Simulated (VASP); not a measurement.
# ZrSnSe4 (an interface model) in VASP: single point with revPBE+D3(BJ)

Aim: the single point of ZrSnSe4 (an interface model) with revPBE+D3(BJ).

Program: VASP 6.6.1. These are calculated values, not measurements. Logs are shortened: lines on timing, memory, paths and dates and some standing lists are left out, and cuts for length are marked.

**1. The cell of the first run**

The cell holds layers of an interface, 6 atoms: a = 3.777 Å, b = 3.777 Å, c = 24.540 Å, α = 90.00°, β = 90.00°, γ = 120.00°.

**2. Single point, revPBE+D3(BJ)**

Contents of INCAR:

```
SYSTEM = ZrSnSe4
PREC = Accurate
ENCUT = 400
EDIFF = 1E-6
ISMEAR = 0
SIGMA = 0.04
LREAL = .FALSE.
LASPH = .TRUE.
NELM = 120
ALGO = Normal
ISIF = 2
LWAVE = .FALSE.
LCHARG = .FALSE.
LDIPOL = .TRUE.
IDIPOL = 3
DIPOL = 0.5 0.5 0.500
GGA = RE
IVDW = 12
NBANDS = 34
GGA_COMPAT = .FALSE.
NELMDL = -8
```

Contents of KPOINTS:

```
regular mesh
0
G
  12 12 1
  0 0 0
```

Contents of POSCAR:

```
ZrSnSe4
1.0
    3.7767763056      0.0000000000      0.0000000000
   -1.8883881528      3.2707842251      0.0000000000
    0.0000000000      0.0000000000     24.5400000000
Se Sn Zr
4 1 1
Direct
    0.3333333333      0.6666666667      0.3110445271
    0.6666666667      0.3333333333      0.4425976045
    0.0000000000      0.0000000000      0.5590733709
    0.3333333333      0.6666666667      0.6881226623
    0.0000000000      0.0000000000      0.3768404163
    0.6666666667      0.3333333333      0.6235439128
```

Potentials or basis: VASP PAW PBE potentials, release 64 (Se, Sn_d, Zr_sv).

Command:

```sh
cat potpaw_PBE.64/Se/POTCAR potpaw_PBE.64/Sn_d/POTCAR potpaw_PBE.64/Zr_sv/POTCAR > POTCAR
mpirun -np 1 vasp_std > vasp.out
```

OUTCAR:

```text
SYSTEM = ZrSnSe4
   PREC = Accurate
   ENCUT = 400
   EDIFF = 1E-6
   ISMEAR = 0
   LREAL = .FALSE.
   LASPH = .TRUE.
   NELM = 120
   ISIF = 2
   GGA = RE
   IVDW = 12
   NELMDL = -8
 IVDW          = 12

 ion  position               nearest neighbor table
   1  0.333  0.667  0.311-   5 2.71   5 2.71   5 2.71
   2  0.667  0.333  0.443-   5 2.71   5 2.71   5 2.71
   3  0.000  0.000  0.559-   6 2.69   6 2.69   6 2.69
   4  0.333  0.667  0.688-   6 2.70   6 2.70   6 2.70
   5  0.000  0.000  0.377-   2 2.71   2 2.71   2 2.71   1 2.71   1 2.71   1 2.71
   6  0.667  0.333  0.624-   3 2.69   3 2.69   3 2.69   4 2.70   4 2.70   4 2.70

  LATTYP: Found a hexagonal cell.
 ALAT       =     3.7767763056
 C/A-ratio  =     6.4976048392

  Lattice vectors:

 A1 = (   3.7767763056,   0.0000000000,   0.0000000000)
 A2 = (  -1.8883881528,   3.2707842251,   0.0000000000)
 A3 = (   0.0000000000,   0.0000000000,  24.5400000000)

Analysis of symmetry for initial positions (statically):
=====================================================================
 Subroutine PRICEL returns:
 Original cell was already a primitive cell.

 Routine SETGRP: Setting up the symmetry group for a
 hexagonal supercell.

 Subroutine GETGRP returns: Found  6 space group operations
 (whereof  6 operations were pure point group operations)
 out of a pool of 24 trial point group operations.

The static configuration has the point symmetry C_3v.

Analysis of symmetry for dynamics (positions and initial velocities):
=====================================================================
 Subroutine PRICEL returns:
 Original cell was already a primitive cell.

 Routine SETGRP: Setting up the symmetry group for a
 hexagonal supercell.

 Subroutine GETGRP returns: Found  6 space group operations
 (whereof  6 operations were pure point group operations)
 out of a pool of 24 trial point group operations.

The dynamic configuration has the point symmetry C_3v.

 Subroutine INISYM returns: Found  6 space group operations
 (whereof  6 operations are pure point group operations),
 and found     1 'primitive' translations

----------------------------------------------------------------------------------------

                                     Primitive cell

  volume of cell :     303.1431

  direct lattice vectors                    reciprocal lattice vectors
     3.776776306  0.000000000  0.000000000     0.264776073  0.152868537  0.000000000
    -1.888388153  3.270784225  0.000000000     0.000000000  0.305737074  0.000000000
     0.000000000  0.000000000 24.540000000     0.000000000  0.000000000  0.040749796

  length of vectors
[... 97 lines left out ...]
   EMIN   =  10.00;   EMAX   =-10.00  energy-range for DOS
   EFERMI =   0.00;   METHOD = LEGACY
   ISMEAR =     0;   SIGMA  =   0.04  broadening in eV -4-tet -1-fermi 0-gaus
   EFERMI_NEDOS =   21; number of points for ismear=-14 and -15
   IALGO  =     38    algorithm
   IMIX   =      4    mixing-type and parameters
     AMIX     =   0.40;   BMIX     =  1.00
     AMIX_MAG =   1.60;   BMIX_MAG =  1.00
  volume/ion in A,a.u.               =      50.52       340.95
  Fermi-wavevector in a.u.,A,eV,Ry     =   0.897805  1.696606 10.967040  0.806055
  Thomas-Fermi vector in A             =   2.020436
   LORBIT       =      0    0 simple, 1 ext, 2 COOP (PROOUT), +10 PAW based schemes
   GGA     = RE    functional components
   LHFCALC =     F    Hartree Fock is set to
   AEXX    =    0.0000 exact exchange contribution
   IVDW    =    12    specifies the selected vdW correction
   LEPSILON=     F    determine dielectric tensor
   LRPA    =     F    only Hartree local field effects (RPA)
 non-spin polarized calculation
 Gauss-broadening in eV      SIGMA  =   0.04
  energy-cutoff  :      400.00
  volume of cell :      303.14
 maximum number of plane-waves:      5556
 NGX is ok and might be reduce to    28
   NGX = 13   NGY = 13   NGZ = 81

 dipolmoment           0.000000      0.000000      0.001812 electrons x Angstroem

 number of electron      49.9999983 magnetization

 dipolmoment           0.000000      0.000000     -0.007935 electrons x Angstroem

 Free energy of the ion-electron system (eV)
  ---------------------------------------------------
  ext. energy  EPLUGINS =         0.00000000
  ---------------------------------------------------
  free energy    TOTEN  =       -29.56297990 eV

  energy without entropy =      -29.56297990  energy(sigma->0) =      -29.56297990

 E-fermi :  -0.3497     XC(G=0):  -5.1650

 val. band max:       -0.5286825559   @ k =   0.0000   0.0000   0.0000
 cond. band min:      -0.1652270064   @ k =   0.5000   0.0000   0.0000
 fundamental gap:      0.3634555495
 Fermi energy:        -0.3496617660

 k-point     1 :       0.0000    0.0000    0.0000
  band No.  band energies     occupation
      1     -49.9669      2.00000
      2     -28.0097      2.00000
      3     -27.8972      2.00000
      4     -27.8972      2.00000
      5     -21.9516      2.00000
      6     -21.9516      2.00000
[... 692 lines left out ...]
     33       4.6913      0.00000
     34       5.9891      0.00000

------------------------ aborting loop because EDIFF is reached ----------------------------------------

 vacuum level on the upper side and lower side of the slab       (xc-potential included)        -0.069         0.033

 Edisp (eV)   -3.73719

 E8    (eV) :    -2.6784

  FORCE on cell =-STRESS in cart. coord.  units (eV):
  Direction    XX          YY          ZZ          XY          YZ          ZX
  --------------------------------------------------------------------------------------
  -------------------------------------------------------------------------------------
  Total      -0.20789    -0.20789     0.01311     0.00000     0.00000     0.00000
  in kB      -1.09872    -1.09872     0.06929     0.00000     0.00000     0.00000
  external pressure =       -0.71 kB  Pullay stress =        0.00 kB

 VOLUME and BASIS-vectors are now :
 -----------------------------------------------------------------------------
  energy-cutoff  :      400.00
  volume of cell :      303.14
      direct lattice vectors                 reciprocal lattice vectors
     3.776776306  0.000000000  0.000000000     0.264776073  0.152868537  0.000000000
    -1.888388153  3.270784225  0.000000000     0.000000000  0.305737074  0.000000000
     0.000000000  0.000000000 24.540000000     0.000000000  0.000000000  0.040749796

 POSITION                                       TOTAL-FORCE (eV/Angst)
 -----------------------------------------------------------------------------------
     -0.00000      2.18052      7.63303         0.000000     -0.000000     -0.013644
      1.88839      1.09026     10.86135        -0.000000      0.000000      0.013008
      0.00000      0.00000     13.71966        -0.000000      0.000000     -0.015977
     -0.00000      2.18052     16.88653         0.000000      0.000000      0.015735
      0.00000      0.00000      9.24766        -0.000000      0.000000     -0.000123
      1.88839      1.09026     15.30177         0.000000     -0.000000      0.001000
 -----------------------------------------------------------------------------------
    total drift:                               -0.000000      0.000000      0.000962

  FREE ENERGIE OF THE ION-ELECTRON SYSTEM (eV)
  ---------------------------------------------------
  free  energy   TOTEN  =       -33.3001663991 eV

  energy  without entropy=      -33.3001663991  energy(sigma->0) =      -33.30016640

 vacuum level on the upper side and lower side of the slab         4.969         5.079
```

OSZICAR:

```text
N       E                     dE             d eps       ncg     rms          rms(c)
DAV:   1     0.407695743193E+03    0.40770E+03   -0.19284E+04  1420   0.108E+03
DAV:   2     0.153299147301E+02   -0.39237E+03   -0.38019E+03  1610   0.287E+02
DAV:   3    -0.286608878438E+02   -0.43991E+02   -0.43510E+02  1950   0.107E+02
[... 18 lines left out ...]
DAV:  22    -0.295629540133E+02   -0.26136E-04   -0.11983E-06  1154   0.283E-03    0.563E-04
DAV:  23    -0.295629677280E+02   -0.13715E-04   -0.61496E-07  1168   0.178E-03    0.308E-04
DAV:  24    -0.295629754650E+02   -0.77370E-05   -0.50500E-07  1126   0.142E-03    0.181E-04
DAV:  25    -0.295629778959E+02   -0.24309E-05   -0.12171E-07  1086   0.811E-04    0.133E-04
DAV:  26    -0.295629794597E+02   -0.15638E-05   -0.10164E-07  1030   0.682E-04    0.766E-05
DAV:  27    -0.295629799021E+02   -0.44242E-06   -0.32524E-08   992   0.500E-04
   1 F= -.33300166E+02 E0= -.33300166E+02  d E =-.901621E-12
```

Wall time 8.1 min (1 thread of Intel Xeon 8259CL, shared host); peak memory 0.42 GiB.

Results:

```yaml
Free_energy: -33.3002 eV
Largest_force: 0.016 eV/Å
Band_gap_on_the_k_mesh: 0.36 eV (least direct gap 0.91 eV)
Dispersion_energy_per_atom: -0.623 eV
```

Forces in eV/Å, atoms in the order of the input:
```
Se   0.000  0.000 -0.014
Se   0.000  0.000  0.013
Se   0.000  0.000 -0.016
Se   0.000  0.000  0.016
Sn   0.000  0.000  0.000
Zr   0.000  0.000  0.001
```

Caveat: the PAW data sets were made with another functional, which shifts forces and pressure a little; spin-orbit coupling is left out, which moves the levels of the heavy elements.
